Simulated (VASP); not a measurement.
Wanted: the native input for a VASP 6.6.1 run.

```yaml
Task: single point
Functional: r2SCAN
Potentials_or_basis: VASP PAW PBE potentials, release 64 (Cs_sv)
Cutoff: 520 eV
k_mesh: 4 × 2 × 2
Occupations: gaussian, width 0.1 eV
Spin: no spin polarisation
Dipole_correction: no
Further_INCAR_settings: ALGO = Normal; EDIFF = 1e-06; NBANDS = 26
```

Cs:

```
Cs
1.0
     5.51926    0.00000    0.00000
     0.00000   10.05168    0.00000
     0.00000    0.00000    8.98807
Cs
4
Direct
  0.73930 0.39474 0.75000
  0.26070 0.60526 0.25000
  0.73930 0.10526 0.25000
  0.26070 0.89474 0.75000
```

One way to write it, as run:

POSCAR

```
Cs
1.0
    5.5192572500      0.0000000000      0.0000000000
    0.0000000000     10.0516815000      0.0000000000
    0.0000000000      0.0000000000      8.9880748700
Cs
4
Direct
    0.7393010300      0.3947436000      0.7500000000
    0.2606989700      0.6052564000      0.2500000000
    0.7393010300      0.1052564000      0.2500000000
    0.2606989700      0.8947436000      0.7500000000
```

INCAR.step1

```
SYSTEM = Cs
  PREC = Accurate
  ENCUT = 520
  ISMEAR = 0
  SIGMA = 0.1
  LREAL = .FALSE.
  LASPH = .TRUE.
  NELM = 100
  NBANDS = 26
  GGA = PE
  ALGO = Normal
  EDIFF = 1E-4
  LWAVE = .TRUE.
  LCHARG = .FALSE.
```

INCAR.step2

```
SYSTEM = Cs
  PREC = Accurate
  ENCUT = 520
  EDIFF = 1E-6
  ISMEAR = 0
  SIGMA = 0.1
  LREAL = .FALSE.
  LASPH = .TRUE.
  NELM = 100
  ALGO = Normal
  ISIF = 2
  LWAVE = .FALSE.
  LCHARG = .FALSE.
  METAGGA = R2SCAN
  LMIXTAU = .TRUE.
  NBANDS = 26
  ISTART = 1
```

KPOINTS

```
Automatic mesh
0
G
  4 2 2
  0 0 0
```

Potentials or basis: VASP PAW PBE potentials, release 64 (Cs_sv).

Launch:

```sh
$ cat potpaw_PBE.64/Cs_sv/POTCAR > POTCAR
$ cp INCAR.step1 INCAR
$ mpirun -np 1 vasp_std > vasp.out
$ cp INCAR.step2 INCAR
$ mpirun -np 1 vasp_std > vasp.out
```

Results of the run:

```json
{"Pressure": "0.0 GPa", "Largest force": "0.018 eV/Å", "Band gap on the k mesh": "zero (bands 18 and 19 overlap by 0.93 eV)"}
```

Caveat: the PAW data sets were made with another functional, which shifts forces and pressure a little; spin-orbit coupling is left out, which moves the levels of the heavy elements.

Run time: 16 min on 1 thread of Intel(R) Xeon(R) Platinum 8259CL CPU @ 2.50GHz (Skylake/Cascade Lake), with other jobs on the host, peak memory 0.6 GiB.
